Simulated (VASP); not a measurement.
# Pt (Im-3m) in VASP: further runs

Aim: see how the results for Pt move with the level of theory and the settings. Levels: PBE0, r2SCAN, HSE06, PBE-based screened hybrid with 25 % exact exchange. Tasks: single point, relaxation of cell and atoms.

Everything below comes from runs of VASP 6.6.1. Logs are shortened: lines on timing, memory, paths and dates and some standing lists are left out, and cuts for length are marked.

### 1 The cell of the first run

It takes space group Im-3m (No. 229, cubic). Conventional cell: a = 3.104 Å, b = 3.104 Å, c = 3.104 Å, α = 90.00°, β = 90.00°, γ = 90.00°. Within 3.5 Å of Pt (site symmetry m-3m) lie 14 Pt at 2.69 to 3.10 Å.

This isn't the form of Pt at room conditions, which is fcc.

### 2 Single point, PBE0

File POSCAR:

```
Pt
1.0
   -1.5518799051      1.5518799051      1.5518799051
    1.5518799051     -1.5518799051      1.5518799051
    1.5518799051      1.5518799051     -1.5518799051
Pt
1
Direct
    0.0000000000      0.0000000000      0.0000000000
```

File INCAR.step1:

```
ALGO = Normal
EDIFF = 1E-5
ENCUT = 520
GGA = PE
ISIF = 2
ISMEAR = -1
LASPH = True
LREAL = False
LWAVE = True
NBANDS = 11
NELM = 60
PREC = Accurate
SIGMA = 0.05
```

File INCAR.step2:

```
AEXX = 0.25
ALGO = Normal
EDIFF = 1E-6
ENCUT = 520
GGA = PE
ISIF = 2
ISMEAR = -1
ISTART = 1
LASPH = True
LCHARG = True
LELF = True
LHFCALC = True
LREAL = False
LVHAR = True
LWAVE = False
NBANDS = 11
NELM = 60
PREC = Accurate
PRECFOCK = Normal
SIGMA = 0.05
```

File KPOINTS:

```
k-points
0
Gamma
  8 8 8
```

Potentials or basis: VASP PAW PBE potentials, release 64 (Pt).

Run with:

```
$ cat potpaw_PBE.64/Pt/POTCAR > POTCAR
$ cp INCAR.step1 INCAR
$ mpirun -np 1 vasp_std > vasp.out
$ cp INCAR.step2 INCAR
$ mpirun -np 1 vasp_std > vasp.out
```

OUTCAR:

```text
AEXX = 0.25
   EDIFF = 1E-6
   ENCUT = 520
   GGA = PE
   ISIF = 2
   ISMEAR = -1
   ISTART = 1
   LASPH = True
   LHFCALC = True
   LREAL = False
   NELM = 60
   PREC = Accurate
   PRECFOCK = Normal

 ion  position               nearest neighbor table
   1  0.000  0.000  0.000-

  LATTYP: Found a body centered cubic cell.
 ALAT       =     3.1037598102

  Lattice vectors:

 A1 = (  -1.5518799051,   1.5518799051,   1.5518799051)
 A2 = (   1.5518799051,  -1.5518799051,   1.5518799051)
 A3 = (   1.5518799051,   1.5518799051,  -1.5518799051)

Analysis of symmetry for initial positions (statically):
=====================================================================
 Subroutine PRICEL returns:
 Original cell was already a primitive cell.

 Routine SETGRP: Setting up the symmetry group for a
 body centered cubic supercell.

 Subroutine GETGRP returns: Found 48 space group operations
 (whereof 48 operations were pure point group operations)
 out of a pool of 48 trial point group operations.

The static configuration has the point symmetry O_h .

Analysis of symmetry for dynamics (positions and initial velocities):
=====================================================================
 Subroutine PRICEL returns:
 Original cell was already a primitive cell.

 Routine SETGRP: Setting up the symmetry group for a
 body centered cubic supercell.

 Subroutine GETGRP returns: Found 48 space group operations
 (whereof 48 operations were pure point group operations)
 out of a pool of 48 trial point group operations.

The dynamic configuration has the point symmetry O_h .

 Subroutine INISYM returns: Found 48 space group operations
 (whereof 48 operations are pure point group operations),
 and found     1 'primitive' translations

----------------------------------------------------------------------------------------

                                     Primitive cell

  volume of cell :      14.9498

  direct lattice vectors                    reciprocal lattice vectors
    -1.551879905  1.551879905  1.551879905     0.000000000  0.322189880  0.322189880
     1.551879905 -1.551879905  1.551879905     0.322189880  0.000000000  0.322189880
     1.551879905  1.551879905 -1.551879905     0.322189880  0.322189880  0.000000000

  length of vectors
     2.687934843  2.687934843  2.687934843     0.455645298  0.455645298  0.455645298

  position of ions in fractional coordinates (direct lattice)
     0.000000000  0.000000000  0.000000000

  ion indices of the primitive-cell ions
   primitive index   ion index
[... 89 lines left out ...]
   EFERMI_NEDOS =   21; number of points for ismear=-14 and -15
   IALGO  =     38    algorithm
   IMIX   =      1    mixing-type and parameters
     AMIX     =   0.40;   BMIX     =  1.00
     AMIX_MAG =   1.60;   BMIX_MAG =  1.00
  volume/ion in A,a.u.               =      14.95       100.89
  Fermi-wavevector in a.u.,A,eV,Ry     =   1.431737  2.705592 27.890204  2.049872
  Thomas-Fermi vector in A             =   2.551441
   LORBIT       =      0    0 simple, 1 ext, 2 COOP (PROOUT), +10 PAW based schemes
   GGA     = PE    functional components
   LHFCALC =     T    Hartree Fock is set to
   PRECFOCK=normal    Normal, Fast or Accurate (Low or Medium for compatibility)
   ENCUT4O =  -1.0   cutoff for four orbital integrals eV
   NKREDX  =     1    reduce k-point grid by
   NKREDY  =     1    reduce k-point grid by
   NKREDZ  =     1    reduce k-point grid by
   AEXX    =    0.2500 exact exchange contribution
   HFSCREEN=    0.0000 screening length (either q_TF or 0.3 A-1)
   HFSCREENC=   0.0000 screening length for correlation (either q_TF or 0.3 A-1)
   ENCUTFOCK=  -1.0 apply spherical cutoff to Coloumb kernel
   IVDW    =     0    specifies the selected vdW correction
   LEPSILON=     F    determine dielectric tensor
   LRPA    =     F    only Hartree local field effects (RPA)
 non-spin polarized calculation
  energy-cutoff  :      520.00
  volume of cell :       14.95
 maximum number of plane-waves:       420
  NGX = 16; NGY = 16; NGZ = 16

 number of electron      10.0000000 magnetization

 Free energy of the ion-electron system (eV)
  ---------------------------------------------------
  ext. energy  EPLUGINS =         0.00000000
  ---------------------------------------------------
  free energy    TOTEN  =        -7.29931712 eV

  energy without entropy =       -7.29597022  energy(sigma->0) =       -7.29764367

 E-fermi :  10.8530     XC(G=0): -10.5874

 val. band max:       10.4348470404   @ k =  -0.3750   0.5000   0.1250
 cond. band min:      10.8906210397   @ k =  -0.3750   0.3750   0.1250
 fundamental gap:      0.4557739994
 Fermi energy:        10.8530418924

 k-point     1 :       0.0000    0.0000    0.0000
  band No.  band energies     occupation
      1      -0.6267      2.00000
      2       5.9289      2.00000
      3       5.9289      2.00000
      4       5.9289      2.00000
      5       8.4791      2.00000
      6       8.4791      2.00000
      7      29.5303      0.00000
      8      29.5303      0.00000
      9      29.5303      0.00000
     10      40.5172      0.00000
     11      40.5172      0.00000
[... 309 lines left out ...]
 k-point    24 :      -0.3750    0.3750    0.2500
  band No.  band energies     occupation
      1       3.8440      2.00000
      2       4.3892      2.00000
      3       6.8647      2.00000
      4       7.6247      2.00000
      5      10.1916      2.00000
      6      13.2058      0.00000
      7      23.6522      0.00000
      8      26.6078      0.00000
      9      28.8490      0.00000
     10      31.9673      0.00000
     11      39.3776      0.00000

 [... further k-points ...]

------------------------ aborting loop because EDIFF is reached ----------------------------------------

  FORCE on cell =-STRESS in cart. coord.  units (eV):
  Direction    XX          YY          ZZ          XY          YZ          ZX
  --------------------------------------------------------------------------------------
  -------------------------------------------------------------------------------------
  Total        0.8355831      0.8355831      0.8355831      0.0000000     -0.0000000      0.0000000
  in kB       89.5500668     89.5500668     89.5500668      0.0000000     -0.0000000      0.0000000
  external PRESSURE =      89.5500668 kB  Pullay stress =       0.0000000 kB

 VOLUME and BASIS-vectors are now :
 -----------------------------------------------------------------------------
  energy-cutoff  :      520.00
  volume of cell :       14.95
      direct lattice vectors                 reciprocal lattice vectors
    -1.551879905  1.551879905  1.551879905     0.000000000  0.322189880  0.322189880
     1.551879905 -1.551879905  1.551879905     0.322189880  0.000000000  0.322189880
     1.551879905  1.551879905 -1.551879905     0.322189880  0.322189880  0.000000000

 POSITION                                       TOTAL-FORCE (eV/Angst)
 -----------------------------------------------------------------------------------
      0.00000      0.00000      0.00000         0.000000     -0.000000      0.000000
 -----------------------------------------------------------------------------------
    total drift:                               -0.000000      0.000000      0.000000

  FREE ENERGIE OF THE ION-ELECTRON SYSTEM (eV)
  ---------------------------------------------------
  free  energy   TOTEN  =        -7.2993171192 eV

  energy  without entropy=       -7.2959702155  energy(sigma->0) =       -7.29764367
```

OSZICAR.step1:

```text
N       E                     dE             d eps       ncg     rms          rms(c)
DAV:   1     0.389574786682E+02    0.38957E+02   -0.55208E+03   654   0.848E+02
DAV:   2    -0.565535863957E+01   -0.44613E+02   -0.42583E+02   734   0.176E+02
DAV:   3    -0.624523622379E+01   -0.58988E+00   -0.58621E+00   757   0.189E+01
DAV:   4    -0.624740605921E+01   -0.21698E-02   -0.21697E-02   731   0.136E+00
DAV:   5    -0.624742307537E+01   -0.17016E-04   -0.17016E-04   752   0.110E-01    0.131E+01
DAV:   6    -0.593872333963E+01    0.30870E+00   -0.64182E-01   686   0.643E+00    0.699E+00
DAV:   7    -0.590118213338E+01    0.37541E-01   -0.13741E-01   728   0.292E+00    0.253E+00
DAV:   8    -0.589886899847E+01    0.23131E-02   -0.23296E-02   695   0.130E+00    0.884E-01
DAV:   9    -0.589724828077E+01    0.16207E-02   -0.46034E-03   695   0.560E-01    0.372E-02
DAV:  10    -0.589725289812E+01   -0.46173E-05   -0.22894E-05   717   0.435E-02
   1 F= -.58972529E+01 E0= -.58869482E+01  d E =-.206094E-01
```

It took 50 min on 1 thread of Intel Xeon 8259CL, shared host; peak memory 0.15 GiB.

Results:

* Free energy: -7.2993 eV
* Pressure: 9.0 GPa
* Band gap on the k mesh: zero (bands 5 and 6 overlap by 3.79 eV)

Levels at points of the mesh, in eV from the Fermi level:
| k point | band 2 | band 3 | band 4 | band 5 | band 6 | band 7 | band 8 | band 9 |
| --- | --- | --- | --- | --- | --- | --- | --- | --- |
| (0.00, 0.00, 0.00) | -4.92 | -4.92 | -4.92 | -2.37 | -2.37 | 18.68 | 18.68 | 18.68 |
| (0.50, 0.00, 0.00) | -6.66 | -2.43 | -1.85 | 0.36 | 1.58 | 8.24 | 14.72 | 18.11 |
| (0.50, 0.50, 0.50) | -8.27 | 0.74 | 0.74 | 0.74 | 9.00 | 9.00 | 9.00 | 15.68 |

Caveat: the cell stands under pressure; the PAW data sets were made with another functional, which shifts forces and pressure a little; spin-orbit coupling is left out, which moves the levels of the heavy elements.

### 3 Single point, r2SCAN, non-collinear spin, zero start, spin-orbit coupling

This run uses another cell than the first one, of 15.90 Å³/atom.

File POSCAR:

```
Pt
1.0
   -1.5842200000      1.5842200000      1.5842200000
    1.5842200000     -1.5842200000      1.5842200000
    1.5842200000      1.5842200000     -1.5842200000
Pt
1
Direct
    0.0000000000      0.0000000000      0.0000000000
```

File INCAR.step1:

```
ALGO     = Normal         # electronic algorithm
EDIFF    = 1E-5           # SCF threshold, eV
ENCUT    = 630            # plane-wave cutoff, eV
GGA      = PE             # functional
GGA_COMPAT= F            
ISMEAR   = -1             # smearing method
LASPH    = T              # aspherical terms in the spheres
LCHARG   = F              # write CHGCAR
LMAXMIX  = 4              # l up to which the mixer works
LNONCOLLINEAR= T              # non-collinear magnetism
LREAL    = F              # projectors in reciprocal space
LSORBIT  = T              # spin-orbit coupling
LWAVE    = T              # write WAVECAR
MAGMOM   = 0 0 0          # initial moments
NBANDS   = 29             # bands
NELM     = 200            # most SCF steps
PREC     = Accurate       # precision mode
SIGMA    = 0.05           # smearing width, eV
```

File INCAR.step2:

```
ALGO     = Normal         # electronic algorithm
EDIFF    = 1E-6           # SCF threshold, eV
ENCUT    = 630            # plane-wave cutoff, eV
GGA_COMPAT= F            
ISIF     = 2              # what is computed and relaxed
ISMEAR   = -1             # smearing method
ISTART   = 1            
LASPH    = T              # aspherical terms in the spheres
LCHARG   = F              # write CHGCAR
LMAXMIX  = 4              # l up to which the mixer works
LMIXTAU  = T            
LNONCOLLINEAR= T              # non-collinear magnetism
LORBIT   = 11             # projections on sites
LORBMOM  = T            
LREAL    = F              # projectors in reciprocal space
LSORBIT  = T              # spin-orbit coupling
LWAVE    = F              # write WAVECAR
MAGMOM   = 0 0 0          # initial moments
METAGGA  = R2SCAN         # meta-GGA
NBANDS   = 29             # bands
NELM     = 200            # most SCF steps
PREC     = Accurate       # precision mode
SIGMA    = 0.05           # smearing width, eV
```

File KPOINTS:

```
k-points
0
Gamma
  9 9 9
```

Potentials or basis: VASP PAW PBE potentials, release 64 (Pt_sv_GW).

Run with:

```
$ cat potpaw_PBE.64/Pt_sv_GW/POTCAR > POTCAR
$ cp INCAR.step1 INCAR
$ mpirun -np 1 vasp_ncl > vasp.out
$ cp INCAR.step2 INCAR
$ mpirun -np 1 vasp_ncl > vasp.out
```

OUTCAR:

```text
EDIFF = 1E-6
   ENCUT = 630
   ISIF = 2
   ISMEAR = -1
   ISTART = 1
   LASPH = T
   LNONCOLLINEAR = T
   LORBIT = 11
   LREAL = F
   LSORBIT = T
   METAGGA = R2SCAN
   NELM = 200
   PREC = Accurate

 ion  position               nearest neighbor table
   1  0.000  0.000  0.000-

  LATTYP: Found a body centered cubic cell.
 ALAT       =     3.1684400000

  Lattice vectors:

 A1 = (  -1.5842200000,   1.5842200000,   1.5842200000)
 A2 = (   1.5842200000,  -1.5842200000,   1.5842200000)
 A3 = (   1.5842200000,   1.5842200000,  -1.5842200000)

Analysis of symmetry for initial positions (statically):
=====================================================================
 Subroutine PRICEL returns:
 Original cell was already a primitive cell.

 Routine SETGRP: Setting up the symmetry group for a
 body centered cubic supercell.

 Subroutine GETGRP returns: Found 48 space group operations
 (whereof 48 operations were pure point group operations)
 out of a pool of 48 trial point group operations.

The static configuration has the point symmetry O_h .

Analysis of symmetry for dynamics (positions and initial velocities):
=====================================================================
 Subroutine PRICEL returns:
 Original cell was already a primitive cell.

 Routine SETGRP: Setting up the symmetry group for a
 body centered cubic supercell.

 Subroutine GETGRP returns: Found 48 space group operations
 (whereof 48 operations were pure point group operations)
 out of a pool of 48 trial point group operations.

The dynamic configuration has the point symmetry O_h .

Analysis of structural, dynamic, and magnetic symmetry:
=====================================================================
[... 942 lines left out ...]
  in kB      -59.6390308    -59.6390308    -59.6390308      0.0000000     -0.0000000      0.0000000
  external PRESSURE =     -59.6390308 kB  Pullay stress =       0.0000000 kB

 VOLUME and BASIS-vectors are now :
 -----------------------------------------------------------------------------
  energy-cutoff  :      630.00
  volume of cell :       15.90
      direct lattice vectors                 reciprocal lattice vectors
    -1.584220000  1.584220000  1.584220000     0.000000000  0.315612731  0.315612731
     1.584220000 -1.584220000  1.584220000     0.315612731  0.000000000  0.315612731
     1.584220000  1.584220000 -1.584220000     0.315612731  0.315612731  0.000000000

 POSITION                                       TOTAL-FORCE (eV/Angst)
 -----------------------------------------------------------------------------------
      0.00000      0.00000      0.00000         0.000000     -0.000000     -0.000000
 -----------------------------------------------------------------------------------
    total drift:                                0.000000      0.000000      0.000000

  FREE ENERGIE OF THE ION-ELECTRON SYSTEM (eV)
  ---------------------------------------------------
  free  energy   TOTEN  =       -53.4992187155 eV

  energy  without entropy=      -53.4887607375  energy(sigma->0) =      -53.49398973

 orbital moment (x)

 # of ion     p       d       f       tot
 ------------------------------------------------
  1         0.000   0.000  -0.000   0.000
 ------------------------------------------------
            0.000   0.000  -0.000   0.000

 orbital moment (y)

 # of ion     p       d       f       tot
 ------------------------------------------------
  1         0.000  -0.000  -0.000  -0.000
 ------------------------------------------------
            0.000  -0.000  -0.000  -0.000

 orbital moment (z)

 # of ion     p       d       f       tot
 ------------------------------------------------
  1         0.000  -0.000  -0.000  -0.000
 ------------------------------------------------
            0.000  -0.000  -0.000  -0.000

 Spin-Orbit-Coupling matrix elements

 Ion:    1  E_soc:     -4.3125345
 l=   1
     0.0000000    -0.6222134    -0.6222134
    -0.6222134     0.0000000    -0.6222134
    -0.6222134    -0.6222134     0.0000000
 l=   2
     0.0000000    -0.0194911     0.0000000    -0.0194911    -0.0770416
    -0.0194911     0.0000000    -0.0577812    -0.0194911    -0.0192604
     0.0000000    -0.0577812     0.0000000    -0.0577812     0.0000000
    -0.0194911    -0.0194911    -0.0577812     0.0000000    -0.0192604
    -0.0770416    -0.0192604     0.0000000    -0.0192604     0.0000000
 l=   3
     0.0000000    -0.0000011     0.0000000     0.0000000     0.0000000    -0.0000020    -0.0000050
    -0.0000011     0.0000000    -0.0000018     0.0000000    -0.0000018    -0.0000029    -0.0000011
     0.0000000    -0.0000018     0.0000000    -0.0000039    -0.0000018    -0.0000009     0.0000000
     0.0000000     0.0000000    -0.0000039     0.0000000    -0.0000039     0.0000000     0.0000000
     0.0000000    -0.0000018    -0.0000018    -0.0000039     0.0000000    -0.0000009     0.0000000
    -0.0000020    -0.0000029    -0.0000009     0.0000000    -0.0000009     0.0000000    -0.0000020
    -0.0000050    -0.0000011     0.0000000     0.0000000     0.0000000    -0.0000020     0.0000000

 total charge

# of ion       s       p       d       f       tot
--------------------------------------------------
    1        4.228   6.085   7.567   0.019  17.898

 magnetization (x)

# of ion       s       p       d       f       tot
--------------------------------------------------
    1       -0.000   0.000  -0.000   0.000  -0.000

 magnetization (y)

# of ion       s       p       d       f       tot
--------------------------------------------------
    1        0.000   0.000   0.000  -0.000   0.000

 magnetization (z)

# of ion       s       p       d       f       tot
--------------------------------------------------
    1        0.000   0.000   0.000  -0.000   0.000
```

OSZICAR.step1:

```text
N       E                     dE             d eps       ncg     rms          rms(c)
DAV:   1     0.219963855068E+03    0.21996E+03   -0.13852E+04  2126   0.156E+03
DAV:   2    -0.170253747123E+01   -0.22167E+03   -0.21440E+03  2295   0.565E+02
DAV:   3    -0.921497212380E+01   -0.75124E+01   -0.74330E+01  2345   0.959E+01
DAV:   4    -0.925731014501E+01   -0.42338E-01   -0.42326E-01  2243   0.794E+00
DAV:   5    -0.925753181600E+01   -0.22167E-03   -0.22167E-03  2348   0.519E-01    0.635E+01
DAV:   6    -0.828121973595E+01    0.97631E+00   -0.15110E+00  2205   0.138E+01    0.334E+01
DAV:   7    -0.824291920070E+01    0.38301E-01   -0.31816E-01  2349   0.531E+00    0.873E+00
DAV:   8    -0.823042575794E+01    0.12493E-01   -0.47504E-02  2150   0.280E+00    0.259E+00
DAV:   9    -0.823066492979E+01   -0.23917E-03   -0.14291E-03  2246   0.397E-01    0.629E-01
DAV:  10    -0.823046552124E+01    0.19941E-03   -0.58260E-04  2255   0.328E-01    0.120E-01
DAV:  11    -0.823045889194E+01    0.66293E-05   -0.16621E-05  1937   0.493E-02
   1 F= -.82304589E+01 E0= -.82256697E+01  d E =-.957835E-02  mag=    -0.0000     0.0000     0.0000
```

It took 10 min on 1 thread of AMD EPYC 7R43 (Zen 3), shared host; peak memory 0.2 GiB.

What came out:

- Free energy: -53.4992 eV
- Pressure: -6.0 GPa
- Net moment: 0.00 μB per cell
- Valence electrons inside the program's atomic spheres: Pt 17.90

Moments on the atoms (μB; x, y, z):
```
Pt  0.00 0.00 0.00
```

Caveat: the cell stands under tension; the PAW data sets were made with another functional, which shifts forces and pressure a little.

(Part 1 of 2 ends here.)

The gap in the log of VASP goes by the Fermi energy; the results here count the filled bands.